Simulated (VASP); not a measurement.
# FeSi (P2_13) in VASP: single point with r2SCAN

Aim: the single point of FeSi with r2SCAN.

Everything below comes from runs of VASP 6.6.1. Logs are shortened: lines on timing, memory, paths and dates and some standing lists are left out, and cuts for length are marked.

## 1. The cell of the first run

It takes space group P2_13 (No. 198, cubic). The conventional cell has a = 4.403 Å, b = 4.403 Å, c = 4.403 Å, α = 90.00°, β = 90.00°, γ = 90.00°. Fe (site symmetry 3) has 7 Si at 2.26 to 2.47 Å and 6 Fe at 2.70 Å within 3.0 Å. Si (site symmetry 3) has 7 Fe at 2.26 to 2.47 Å and 6 Si at 2.73 Å within 3.0 Å.

## 2. Single point, r2SCAN

POSCAR reads:

```
FeSi
1.0
    4.4033888657      0.0000000000      0.0000000000
    0.0000000000      4.4033888657      0.0000000000
    0.0000000000      0.0000000000      4.4033888657
Fe Si
4 4
Direct
    0.8631439297      0.6368560703      0.3631439297
    0.6368560703      0.3631439297      0.8631439297
    0.3631439297      0.8631439297      0.6368560703
    0.1368560703      0.1368560703      0.1368560703
    0.1590252790      0.3409747210      0.6590252790
    0.3409747210      0.6590252790      0.1590252790
    0.6590252790      0.1590252790      0.3409747210
    0.8409747210      0.8409747210      0.8409747210
```

INCAR.step1 reads:

```
SYSTEM = FeSi
PREC = Accurate
ENCUT = 660
ISMEAR = 0
SIGMA = 0.01
LREAL = .False.
LASPH = .True.
NELM = 120
NBANDS = 34
GGA = PE
ALGO = Normal
EDIFF = 1E-5
LWAVE = .True.
LCHARG = .False.
GGA_COMPAT = .False.
```

INCAR.step2 reads:

```
SYSTEM = FeSi
PREC = Accurate
ENCUT = 660
EDIFF = 1E-6
ISMEAR = 0
SIGMA = 0.01
LREAL = .False.
LASPH = .True.
NELM = 120
ALGO = Normal
ISIF = 2
LWAVE = .False.
LCHARG = .False.
METAGGA = R2SCAN
LMIXTAU = .True.
NBANDS = 34
ISTART = 1
GGA_COMPAT = .False.
```

KPOINTS reads:

```
regular mesh
0
Gamma
  8 8 8
  0 0 0
```

Potentials or basis: VASP PAW PBE potentials, release 64 (Fe, Si).

Launch:

```
$ cat potpaw_PBE.64/Fe/POTCAR potpaw_PBE.64/Si/POTCAR > POTCAR
$ cp INCAR.step1 INCAR
$ mpirun -np 1 vasp_std > vasp.out
$ cp INCAR.step2 INCAR
$ mpirun -np 1 vasp_std > vasp.out
```

OUTCAR:

```text
SYSTEM = FeSi
   PREC = Accurate
   ENCUT = 660
   EDIFF = 1E-6
   ISMEAR = 0
   LREAL = .False.
   LASPH = .True.
   NELM = 120
   ISIF = 2
   METAGGA = R2SCAN
   ISTART = 1

 ion  position               nearest neighbor table
   1  0.863  0.637  0.363-   5 2.26   8 2.29   7 2.29   6 2.29   7 2.47   8 2.47   6 2.47   2 2.70
                             2 2.70   3 2.70   4 2.70   3 2.70   4 2.70
   2  0.637  0.363  0.863-   6 2.26   7 2.29   5 2.29   8 2.29   5 2.47   7 2.47   8 2.47   1 2.70
                             1 2.70   3 2.70   3 2.70   4 2.70   4 2.70
   3  0.363  0.863  0.637-   7 2.26   6 2.29   5 2.29   8 2.29   6 2.47   5 2.47   8 2.47   1 2.70
                             4 2.70   2 2.70   2 2.70   1 2.70   4 2.70
   4  0.137  0.137  0.137-   8 2.26   5 2.29   7 2.29   6 2.29   6 2.47   5 2.47   7 2.47   2 2.70
                             3 2.70   1 2.70   3 2.70   1 2.70   2 2.70
   5  0.159  0.341  0.659-   1 2.26   4 2.29   3 2.29   2 2.29   3 2.47   4 2.47   2 2.47   8 2.73
                             6 2.73   6 2.73   8 2.73   7 2.73   7 2.73
   6  0.341  0.659  0.159-   2 2.26   3 2.29   1 2.29   4 2.29   1 2.47   3 2.47   4 2.47   8 2.73
                             5 2.73   5 2.73   7 2.73   7 2.73   8 2.73
   7  0.659  0.159  0.341-   3 2.26   2 2.29   1 2.29   4 2.29   2 2.47   1 2.47   4 2.47   8 2.73
                             8 2.73   5 2.73   6 2.73   6 2.73   5 2.73
   8  0.841  0.841  0.841-   4 2.26   1 2.29   3 2.29   2 2.29   2 2.47   1 2.47   3 2.47   5 2.73
                             6 2.73   7 2.73   7 2.73   5 2.73   6 2.73

  LATTYP: Found a simple cubic cell.
 ALAT       =     4.4033888657

  Lattice vectors:

 A1 = (   4.4033888657,   0.0000000000,   0.0000000000)
 A2 = (   0.0000000000,   4.4033888657,   0.0000000000)
 A3 = (   0.0000000000,   0.0000000000,   4.4033888657)

Analysis of symmetry for initial positions (statically):
=====================================================================
 Subroutine PRICEL returns:
 Original cell was already a primitive cell.

 Routine SETGRP: Setting up the symmetry group for a
 simple cubic supercell.

 Subroutine GETGRP returns: Found 12 space group operations
 (whereof  3 operations were pure point group operations)
 out of a pool of 48 trial point group operations.

The static configuration has the point symmetry C_3 .
 The point group associated with its full space group is T   .

Analysis of symmetry for dynamics (positions and initial velocities):
=====================================================================
 Subroutine PRICEL returns:
 Original cell was already a primitive cell.

 Routine SETGRP: Setting up the symmetry group for a
 simple cubic supercell.

 Subroutine GETGRP returns: Found 12 space group operations
 (whereof  3 operations were pure point group operations)
 out of a pool of 48 trial point group operations.

The dynamic configuration has the point symmetry C_3 .
 The point group associated with its full space group is T   .

 Subroutine INISYM returns: Found 12 space group operations
 (whereof  3 operations are pure point group operations),
 and found     1 'primitive' translations

----------------------------------------------------------------------------------------

                                     Primitive cell

  volume of cell :      85.3810

  direct lattice vectors                    reciprocal lattice vectors
     4.403388866  0.000000000  0.000000000     0.227097817  0.000000000  0.000000000
     0.000000000  4.403388866  0.000000000     0.000000000  0.227097817  0.000000000
     0.000000000  0.000000000  4.403388866     0.000000000  0.000000000  0.227097817

  length of vectors
     4.403388866  4.403388866  4.403388866     0.227097817  0.227097817  0.227097817

  position of ions in fractional coordinates (direct lattice)
     0.863143930  0.636856070  0.363143930
     0.636856070  0.363143930  0.863143930
     0.363143930  0.863143930  0.636856070
     0.136856070  0.136856070  0.136856070
     0.159025279  0.340974721  0.659025279
     0.340974721  0.659025279  0.159025279
     0.659025279  0.159025279  0.340974721
     0.840974721  0.840974721  0.840974721

  ion indices of the primitive-cell ions
   primitive index   ion index
                 1           1
                 2           2
                 3           3
                 4           4
                 5           5
                 6           6
                 7           7
                 8           8

----------------------------------------------------------------------------------------

 KPOINTS: regular mesh

Automatic generation of k-mesh.
 Grid dimensions read from file:
 generate k-points for:    8    8    8

 Generating k-lattice:

  Cartesian coordinates                     Fractional coordinates (reciprocal lattice)
     0.028387227  0.000000000  0.000000000     0.125000000  0.000000000  0.000000000
     0.000000000  0.028387227  0.000000000     0.000000000  0.125000000  0.000000000
     0.000000000  0.000000000  0.028387227     0.000000000  0.000000000  0.125000000

  Length of vectors
     0.028387227  0.028387227  0.028387227

  Shift w.r.t. Gamma in fractional coordinates (k-lattice)
     0.000000000  0.000000000  0.000000000

 Subroutine IBZKPT returns following result:
 ===========================================

 Found     45 irreducible k-points:

 Following reciprocal coordinates:
            Coordinates               Weight
  0.000000  0.000000  0.000000      1.000000
  0.125000  0.000000  0.000000      6.000000
  0.250000  0.000000  0.000000      6.000000
  0.375000  0.000000  0.000000      6.000000
  0.500000  0.000000  0.000000      3.000000
  0.125000  0.125000  0.000000     12.000000
[... 16 lines left out ...]
  0.250000  0.125000  0.125000     24.000000
  0.375000  0.125000  0.125000     24.000000
 [... further k-points ...]
   k-points           NKPTS =     45   k-points in BZ     NKDIM =     45   number of bands    NBANDS=     34
   number of dos      NEDOS =    301   number of ions     NIONS =      8
   total plane-waves  NPLWV =  64000
   dimension x,y,z NGX =    40 NGY =   40 NGZ =   40
   dimension x,y,z NGXF=    80 NGYF=   80 NGZF=   80
   ions per type =               4   4
   NGX,Y,Z   is equivalent  to a cutoff of  15.10, 15.10, 15.10 a.u.
   NGXF,Y,Z  is equivalent  to a cutoff of  30.20, 30.20, 30.20 a.u.
 SYSTEM =  FeSi
   PREC   = accura    normal or accurate (medium, high low for compatibility)
   ISTART =      1    job   : 0-new  1-cont  2-samecut
   ICHARG =      0    charge: 1-file 2-atom 10-const
   ISPIN  =      1    spin polarized calculation?
   LNONCOLLINEAR =      F non collinear calculations
   LSORBIT =      F    spin-orbit coupling
   LASPH  =      T    aspherical Exc in radial PAW
   ENCUT  =  660.0 eV  48.51 Ry    6.96 a.u.   9.22  9.22  9.22*2*pi/ulx,y,z
   NELM   =    120;   NELMIN=  2; NELMDL=  0     # of ELM steps
   EDIFF  = 0.1E-05   stopping-criterion for ELM
   LREAL  =      F    real-space projection
   EDIFFG = 0.1E-04   stopping-criterion for IOM
   NSW    =      0    number of steps for IOM
   IBRION =     -1    ionic relax: 0-MD 1-quasi-New 2-CG
   NFREE  =      0    steps in history (QN), initial steepest desc. (CG)
   ISIF   =      2    stress and relaxation
   ISYM   =      2    0-nonsym 1-usesym 2-fastsym
   POTIM  = 0.5000    time-step for ionic-motion
   TEBEG  =    0.0;   TEEND  =   0.0 temperature during run
   PSTRESS=    0.0 pullay stress
   NELECT =      48.0000    total number of electrons
   NUPDOWN=      -1.0000    fix difference up-down
   EMIN   =  10.00;   EMAX   =-10.00  energy-range for DOS
   EFERMI =   0.00;   METHOD = LEGACY
   ISMEAR =     0;   SIGMA  =   0.01  broadening in eV -4-tet -1-fermi 0-gaus
   EFERMI_NEDOS =   21; number of points for ismear=-14 and -15
   IALGO  =     38    algorithm
   IMIX   =      4    mixing-type and parameters
     AMIX     =   0.40;   BMIX     =  1.00
     AMIX_MAG =   1.60;   BMIX_MAG =  1.00
  volume/ion in A,a.u.               =      10.67        72.02
  Fermi-wavevector in a.u.,A,eV,Ry     =   1.351144  2.553291 24.838650  1.825589
  Thomas-Fermi vector in A             =   2.478590
   LORBIT       =      0    0 simple, 1 ext, 2 COOP (PROOUT), +10 PAW based schemes
   METAGGA = R2SCAN    functional components
   LHFCALC =     F    Hartree Fock is set to
   AEXX    =    0.0000 exact exchange contribution
   IVDW    =     0    specifies the selected vdW correction
   LEPSILON=     F    determine dielectric tensor
   LRPA    =     F    only Hartree local field effects (RPA)
 non-spin polarized calculation
 Gauss-broadening in eV      SIGMA  =   0.01
  energy-cutoff  :      660.00
  volume of cell :       85.38
 maximum number of plane-waves:      3328
 NGX is ok and might be reduce to    40

 number of electron      48.0000013 magnetization

 Free energy of the ion-electron system (eV)
  ---------------------------------------------------
  ext. energy  EPLUGINS =         0.00000000
  ---------------------------------------------------
  free energy    TOTEN  =       -94.76733478 eV

  energy without entropy =      -94.76733478  energy(sigma->0) =      -94.76733478

 E-fermi :  10.0929     XC(G=0): -13.9797

 val. band max:        9.9982688926   @ k =   0.3750   0.0000   0.0000
 cond. band min:      10.3257283951   @ k =   0.3750   0.1250   0.0000
 fundamental gap:      0.3274595025
 Fermi energy:        10.0928718042

 k-point     1 :       0.0000    0.0000    0.0000
  band No.  band energies     occupation
      1      -4.1960      2.00000
      2       1.5911      2.00000
      3       1.5911      2.00000
      4       1.5911      2.00000
      5       4.5289      2.00000
      6       4.5289      2.00000
[... 26 lines left out ...]
     33      14.6550      0.00000
     34      14.6550      0.00000

 k-point     2 :       0.1250    0.0000    0.0000
  band No.  band energies     occupation
      1      -4.0706      2.00000
      2       0.7677      2.00000
      3       1.6645      2.00000
      4       2.2086      2.00000
      5       4.0199      2.00000
      6       4.6069      2.00000
[... 26 lines left out ...]
     33      14.7960      0.00000
     34      14.8990      0.00000
[... 775 lines left out ...]
     33      14.8843      0.00000
     34      15.1822      0.00000

 k-point    24 :       0.3750    0.1250    0.1250
  band No.  band energies     occupation
      1      -2.8572      2.00000
      2      -1.1141      2.00000
      3       1.6217      2.00000
      4       2.6548      2.00000
      5       3.4684      2.00000
      6       4.2999      2.00000
[... 26 lines left out ...]
     33      14.6951      0.00000
     34      15.4242      0.00000

 [... further k-points ...]
[... 5 lines left out ...]
  --------------------------------------------------------------------------------------
  -------------------------------------------------------------------------------------
  Total        0.1528593      0.1528593      0.1528593      0.0000000      0.0000000      0.0000000
  in kB        2.8684106      2.8684106      2.8684106      0.0000000      0.0000000      0.0000000
  external PRESSURE =       2.8684106 kB  Pullay stress =       0.0000000 kB

 VOLUME and BASIS-vectors are now :
 -----------------------------------------------------------------------------
  energy-cutoff  :      660.00
  volume of cell :       85.38
      direct lattice vectors                 reciprocal lattice vectors
     4.403388866  0.000000000  0.000000000     0.227097817  0.000000000  0.000000000
     0.000000000  4.403388866  0.000000000     0.000000000  0.227097817  0.000000000
     0.000000000  0.000000000  4.403388866     0.000000000  0.000000000  0.227097817

 POSITION                                       TOTAL-FORCE (eV/Angst)
 -----------------------------------------------------------------------------------
      3.80076      2.80432      1.59906        -0.007694      0.007694     -0.007694
      2.80432      1.59906      3.80076         0.007694     -0.007694     -0.007694
      1.59906      3.80076      2.80432        -0.007694     -0.007694      0.007694
      0.60263      0.60263      0.60263         0.007694      0.007694      0.007694
      0.70025      1.50144      2.90194        -0.015189      0.015189     -0.015189
      1.50144      2.90194      0.70025         0.015189     -0.015189     -0.015189
      2.90194      0.70025      1.50144        -0.015189     -0.015189      0.015189
      3.70314      3.70314      3.70314         0.015189      0.015189      0.015189
 -----------------------------------------------------------------------------------
    total drift:                                0.000000     -0.000000     -0.000000

  FREE ENERGIE OF THE ION-ELECTRON SYSTEM (eV)
  ---------------------------------------------------
  free  energy   TOTEN  =       -94.7673347836 eV

  energy  without entropy=      -94.7673347836  energy(sigma->0) =      -94.76733478
```

It took 8.7 min on 1 thread of Oxide Virtual Turin-like, shared host; peak memory 0.31 GiB.

What came out:

- Free energy: -94.7673 eV
- Pressure: 0.3 GPa
- Largest force: 0.026 eV/Å
- Band gap on the k mesh: 0.33 eV (least direct gap 0.34 eV)

Forces on the atoms (eV/Å):
```
Fe  -0.008  0.008 -0.008
Fe   0.008 -0.008 -0.008
Fe  -0.008 -0.008  0.008
Fe   0.008  0.008  0.008
Si  -0.015  0.015 -0.015
Si   0.015 -0.015 -0.015
Si  -0.015 -0.015  0.015
Si   0.015  0.015  0.015
```

Caveat: the PAW data sets were made with another functional, which shifts forces and pressure a little. Spin polarisation is off, so any magnetic state and its effect on volume and gap are missing.
